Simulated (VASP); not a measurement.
# Rb in VASP: single point with PBE

Aim: the single point of Rb with PBE.

Program: VASP 6.6.1. These are calculated values, not measurements. Logs are shortened: lines on timing, memory, paths and dates and some standing lists are left out, and cuts for length are marked.

### Step 1. The cell of the first run

The cell holds a sublattice, 2 atoms: a = 7.618 Å, b = 7.618 Å, c = 7.618 Å, α = 60.00°, β = 60.00°, γ = 60.00°.

### Step 2. Single point, PBE

Input file INCAR:

```
SYSTEM = Rb
ALGO = Normal
EDIFF = 1E-6
ENCUT = 400
GGA = PE
GGA_COMPAT = .False.
ISIF = 2
ISMEAR = 0
LASPH = .True.
LCHARG = .False.
LREAL = .False.
LWAVE = .False.
NBANDS = 16
NELM = 120
PREC = Accurate
SIGMA = 0.1
```

Input file KPOINTS:

```
k-points
0
Gamma
  4 4 4
  0 0 0
```

Input file POSCAR:

```
Rb
1.0
    0.0000000000      5.3865830000      5.3865830000
    5.3865830000      0.0000000000      5.3865830000
    5.3865830000      5.3865830000      0.0000000000
Rb
2
Direct
    0.7500000000      0.7500000000      0.7500000000
    0.2500000000      0.2500000000      0.2500000000
```

Potentials or basis: VASP PAW PBE potentials, release 64 (Rb_sv).

The run is started by

```
> cat potpaw_PBE.64/Rb_sv/POTCAR > POTCAR
> mpirun -np 1 vasp_std > vasp.out
```

OUTCAR:

```text
SYSTEM = Rb
   EDIFF = 1E-6
   ENCUT = 400
   GGA = PE
   ISIF = 2
   ISMEAR = 0
   LASPH = .True.
   LREAL = .False.
   NELM = 120
   PREC = Accurate

 ion  position               nearest neighbor table
   1  0.750  0.750  0.750-   2 5.39   2 5.39   2 5.39   2 5.39   2 5.39   2 5.39
   2  0.250  0.250  0.250-   1 5.39   1 5.39   1 5.39   1 5.39   1 5.39   1 5.39

  LATTYP: Found a face centered cubic cell.
 ALAT       =    10.7731660000

  Lattice vectors:

 A1 = (   0.0000000000,   5.3865830000,   5.3865830000)
 A2 = (   5.3865830000,   0.0000000000,   5.3865830000)
 A3 = (   5.3865830000,   5.3865830000,   0.0000000000)

Analysis of symmetry for initial positions (statically):
=====================================================================
 Subroutine PRICEL returns following result:

  LATTYP: Found a simple cubic cell.
 ALAT       =     5.3865830000

  Lattice vectors:

 A1 = (  -5.3865830000,   0.0000000000,   0.0000000000)
 A2 = (   0.0000000000,   0.0000000000,   5.3865830000)
 A3 = (   0.0000000000,   5.3865830000,   0.0000000000)

   2 primitive cells build up your supercell.

 Routine SETGRP: Setting up the symmetry group for a
 face centered cubic supercell.

 Subroutine GETGRP returns: Found 48 space group operations
 (whereof 48 operations were pure point group operations)
 out of a pool of 48 trial point group operations.

The static configuration has the point symmetry O_h .

Analysis of symmetry for dynamics (positions and initial velocities):
=====================================================================
 Subroutine PRICEL returns following result:

  LATTYP: Found a simple cubic cell.
 ALAT       =     5.3865830000

  Lattice vectors:

 A1 = (  -5.3865830000,   0.0000000000,   0.0000000000)
 A2 = (   0.0000000000,   0.0000000000,   5.3865830000)
 A3 = (   0.0000000000,   5.3865830000,   0.0000000000)

   2 primitive cells build up your supercell.

 Routine SETGRP: Setting up the symmetry group for a
 face centered cubic supercell.

 Subroutine GETGRP returns: Found 48 space group operations
 (whereof 48 operations were pure point group operations)
 out of a pool of 48 trial point group operations.

The dynamic configuration has the point symmetry O_h .

 Subroutine INISYM returns: Found 48 space group operations
 (whereof 48 operations are pure point group operations),
 and found     2 'primitive' translations

----------------------------------------------------------------------------------------

                                     Primitive cell

  volume of cell :     156.2932

  direct lattice vectors                    reciprocal lattice vectors
    -5.386583000  0.000000000  0.000000000    -0.185646448  0.000000000  0.000000000
     0.000000000  0.000000000  5.386583000     0.000000000  0.000000000  0.185646448
     0.000000000  5.386583000  0.000000000     0.000000000  0.185646448  0.000000000

  length of vectors
     5.386583000  5.386583000  5.386583000     0.185646448  0.185646448  0.185646448

  position of ions in fractional coordinates (direct lattice)
     0.500000000  0.500000000  0.500000000

  ion indices of the primitive-cell ions
   primitive index   ion index
                 1           1

----------------------------------------------------------------------------------------

 KPOINTS: k-points

Automatic generation of k-mesh.
 Grid dimensions read from file:
 generate k-points for:    4    4    4

 Generating k-lattice:

  Cartesian coordinates                     Fractional coordinates (reciprocal lattice)
    -0.023205806  0.023205806  0.023205806     0.250000000  0.000000000  0.000000000
     0.023205806 -0.023205806  0.023205806     0.000000000  0.250000000  0.000000000
     0.023205806  0.023205806 -0.023205806     0.000000000  0.000000000  0.250000000

  Length of vectors
     0.040193635  0.040193635  0.040193635

  Shift w.r.t. Gamma in fractional coordinates (k-lattice)
     0.000000000  0.000000000  0.000000000

 Subroutine IBZKPT returns following result:
 ===========================================

 Found      8 irreducible k-points:

 Following reciprocal coordinates:
            Coordinates               Weight
  0.000000  0.000000  0.000000      1.000000
  0.250000  0.000000  0.000000      8.000000
  0.500000  0.000000  0.000000      4.000000
  0.250000  0.250000  0.000000      6.000000
  0.500000  0.250000  0.000000     24.000000
 -0.250000  0.250000  0.000000     12.000000
  0.500000  0.500000  0.000000      3.000000
 -0.250000  0.500000  0.250000      6.000000
   k-points           NKPTS =      8   k-points in BZ     NKDIM =      8   number of bands    NBANDS=     16
   number of dos      NEDOS =    301   number of ions     NIONS =      2
   total plane-waves  NPLWV = 125000
   dimension x,y,z NGX =    50 NGY =   50 NGZ =   50
   dimension x,y,z NGXF=   100 NGYF=  100 NGZF=  100
   ions per type =               2
   NGX,Y,Z   is equivalent  to a cutoff of  10.91, 10.91, 10.91 a.u.
   NGXF,Y,Z  is equivalent  to a cutoff of  21.82, 21.82, 21.82 a.u.
 SYSTEM =  Rb
   PREC   = accura    normal or accurate (medium, high low for compatibility)
   ISTART =      0    job   : 0-new  1-cont  2-samecut
   ICHARG =      2    charge: 1-file 2-atom 10-const
   ISPIN  =      1    spin polarized calculation?
   LNONCOLLINEAR =      F non collinear calculations
   LSORBIT =      F    spin-orbit coupling
   LASPH  =      T    aspherical Exc in radial PAW
   ENCUT  =  400.0 eV  29.40 Ry    5.42 a.u.  12.42 12.42 12.42*2*pi/ulx,y,z
   NELM   =    120;   NELMIN=  2; NELMDL= -5     # of ELM steps
   EDIFF  = 0.1E-05   stopping-criterion for ELM
   LREAL  =      F    real-space projection
   EDIFFG = 0.1E-04   stopping-criterion for IOM
   NSW    =      0    number of steps for IOM
   IBRION =     -1    ionic relax: 0-MD 1-quasi-New 2-CG
   NFREE  =      0    steps in history (QN), initial steepest desc. (CG)
   ISIF   =      2    stress and relaxation
   ISYM   =      2    0-nonsym 1-usesym 2-fastsym
   POTIM  = 0.5000    time-step for ionic-motion
   TEBEG  =    0.0;   TEEND  =   0.0 temperature during run
   PSTRESS=    0.0 pullay stress
   NELECT =      18.0000    total number of electrons
   NUPDOWN=      -1.0000    fix difference up-down
   EMIN   =  10.00;   EMAX   =-10.00  energy-range for DOS
   EFERMI =   0.00;   METHOD = LEGACY
   ISMEAR =     0;   SIGMA  =   0.10  broadening in eV -4-tet -1-fermi 0-gaus
   EFERMI_NEDOS =   21; number of points for ismear=-14 and -15
   IALGO  =     38    algorithm
   IMIX   =      4    mixing-type and parameters
     AMIX     =   0.40;   BMIX     =  1.00
     AMIX_MAG =   1.60;   BMIX_MAG =  1.00
  volume/ion in A,a.u.               =     156.29      1054.72
  Fermi-wavevector in a.u.,A,eV,Ry     =   0.632182  1.194651  5.437629  0.399654
  Thomas-Fermi vector in A             =   1.695411
   LORBIT       =      0    0 simple, 1 ext, 2 COOP (PROOUT), +10 PAW based schemes
   GGA     = PE    functional components
   LHFCALC =     F    Hartree Fock is set to
   AEXX    =    0.0000 exact exchange contribution
   IVDW    =     0    specifies the selected vdW correction
   LEPSILON=     F    determine dielectric tensor
   LRPA    =     F    only Hartree local field effects (RPA)
 non-spin polarized calculation
 Gauss-broadening in eV      SIGMA  =   0.10
  energy-cutoff  :      400.00
  volume of cell :      312.59
 maximum number of plane-waves:      5769
 NGX is ok and might be reduce to    50
   NGX = 25   NGY = 25   NGZ = 25

 number of electron      18.0000001 magnetization

 Free energy of the ion-electron system (eV)
  ---------------------------------------------------
  ext. energy  EPLUGINS =         0.00000000
  ---------------------------------------------------
  free energy    TOTEN  =        -1.50593386 eV

  energy without entropy =       -1.49844828  energy(sigma->0) =       -1.50219107

 E-fermi :  -0.7567     XC(G=0):  -4.2969

 val. band max:       -1.0818638857   @ k =   0.5000   0.5000   0.0000
 cond. band min:      -0.6826607494   @ k =  -0.2500   0.5000   0.2500
 fundamental gap:      0.3992031363
 Fermi energy:        -0.7566909289

 k-point     1 :       0.0000    0.0000    0.0000
  band No.  band energies     occupation
      1     -30.2014      2.00000
      2     -30.2001      2.00000
      3     -14.2790      2.00000
      4     -14.2790      2.00000
      5     -14.2790      2.00000
      6     -14.2603      2.00000
[... 8 lines left out ...]
     15       1.8220      0.00000
     16       1.8220      0.00000

 k-point     2 :       0.2500    0.0000    0.0000
  band No.  band energies     occupation
      1     -30.2012      2.00000
      2     -30.2003      2.00000
      3     -14.2765      2.00000
      4     -14.2763      2.00000
      5     -14.2763      2.00000
      6     -14.2633      2.00000
[... 8 lines left out ...]
     15       1.3487      0.00000
     16       1.9829      0.00000

 k-point     3 :       0.5000    0.0000    0.0000
  band No.  band energies     occupation
      1     -30.2008      2.00000
      2     -30.2008      2.00000
      3     -14.2701      2.00000
      4     -14.2701      2.00000
      5     -14.2697      2.00000
      6     -14.2697      2.00000
[... 8 lines left out ...]
     15       1.4762      0.00000
     16       1.4762      0.00000

 k-point     4 :       0.2500    0.2500    0.0000
  band No.  band energies     occupation
      1     -30.2012      2.00000
      2     -30.2003      2.00000
      3     -14.2801      2.00000
      4     -14.2801      2.00000
      5     -14.2719      2.00000
      6     -14.2678      2.00000
[... 8 lines left out ...]
     15       1.5146      0.00000
     16       2.3619      0.00000

 k-point     5 :       0.5000    0.2500    0.0000
  band No.  band energies     occupation
      1     -30.2009      2.00000
      2     -30.2006      2.00000
      3     -14.2795      2.00000
      4     -14.2780      2.00000
      5     -14.2778      2.00000
      6     -14.2618      2.00000
[... 8 lines left out ...]
     15       1.5836      0.00000
     16       2.3522      0.00000

 k-point     6 :      -0.2500    0.2500    0.0000
  band No.  band energies     occupation
      1     -30.2010      2.00000
      2     -30.2005      2.00000
      3     -14.2813      2.00000
      4     -14.2710      2.00000
      5     -14.2707      2.00000
      6     -14.2690      2.00000
[... 8 lines left out ...]
     15       1.7415      0.00000
     16       2.1792      0.00000

 k-point     7 :       0.5000    0.5000    0.0000
  band No.  band energies     occupation
      1     -30.2010      2.00000
      2     -30.2005      2.00000
      3     -14.2836      2.00000
      4     -14.2812      2.00000
      5     -14.2812      2.00000
      6     -14.2584      2.00000
[... 8 lines left out ...]
     15       1.7538      0.00000
     16       2.6182      0.00000

 k-point     8 :      -0.2500    0.5000    0.2500
  band No.  band energies     occupation
      1     -30.2008      2.00000
      2     -30.2008      2.00000
      3     -14.2824      2.00000
      4     -14.2824      2.00000
      5     -14.2698      2.00000
      6     -14.2698      2.00000
[... 8 lines left out ...]
     15       1.6009      0.00000
     16       1.6009      0.00000

------------------------ aborting loop because EDIFF is reached ----------------------------------------

  FORCE on cell =-STRESS in cart. coord.  units (eV):
  Direction    XX          YY          ZZ          XY          YZ          ZX
  --------------------------------------------------------------------------------------
  -------------------------------------------------------------------------------------
  Total       -0.8248334     -0.8248334     -0.8248334     -0.0000000      0.0000000     -0.0000000
  in kB       -4.2277253     -4.2277253     -4.2277253     -0.0000000      0.0000000     -0.0000000
  external PRESSURE =      -4.2277253 kB  Pullay stress =       0.0000000 kB

 VOLUME and BASIS-vectors are now :
 -----------------------------------------------------------------------------
  energy-cutoff  :      400.00
  volume of cell :      312.59
      direct lattice vectors                 reciprocal lattice vectors
     0.000000000  5.386583000  5.386583000    -0.092823224  0.092823224  0.092823224
     5.386583000  0.000000000  5.386583000     0.092823224 -0.092823224  0.092823224
     5.386583000  5.386583000  0.000000000     0.092823224  0.092823224 -0.092823224

 POSITION                                       TOTAL-FORCE (eV/Angst)
 -----------------------------------------------------------------------------------
      8.07987      8.07987      8.07987        -0.000000      0.000000     -0.000000
      2.69329      2.69329      2.69329         0.000000     -0.000000      0.000000
 -----------------------------------------------------------------------------------
    total drift:                               -0.000000      0.000000     -0.000000

  FREE ENERGIE OF THE ION-ELECTRON SYSTEM (eV)
  ---------------------------------------------------
  free  energy   TOTEN  =        -1.5059338552 eV

  energy  without entropy=       -1.4984482832  energy(sigma->0) =       -1.50219107
```

Wall time 20 s (1 thread of AMD EPYC 9R45 (Zen 5), shared host); peak memory 0.29 GiB.

Results:

```
Free energy            : -1.5059 eV
Pressure               : -0.4 GPa
Band gap on the k mesh : zero (bands 9 and 10 overlap by 0.48 eV)
```

Levels at points of the mesh, in eV from the Fermi level:
```tsv
k point	band 7	band 8	band 9	band 10	band 11	band 12
(0.00, 0.00, 0.00)	-13.50	-13.50	-1.49	1.72	1.72	1.72
(0.50, 0.00, 0.00)	-13.51	-13.51	-0.41	-0.41	1.83	1.83
(0.50, 0.50, 0.00)	-13.50	-13.50	-0.33	0.20	0.96	1.00
```

The gap in the log of VASP goes by the Fermi energy; the results here count the filled bands.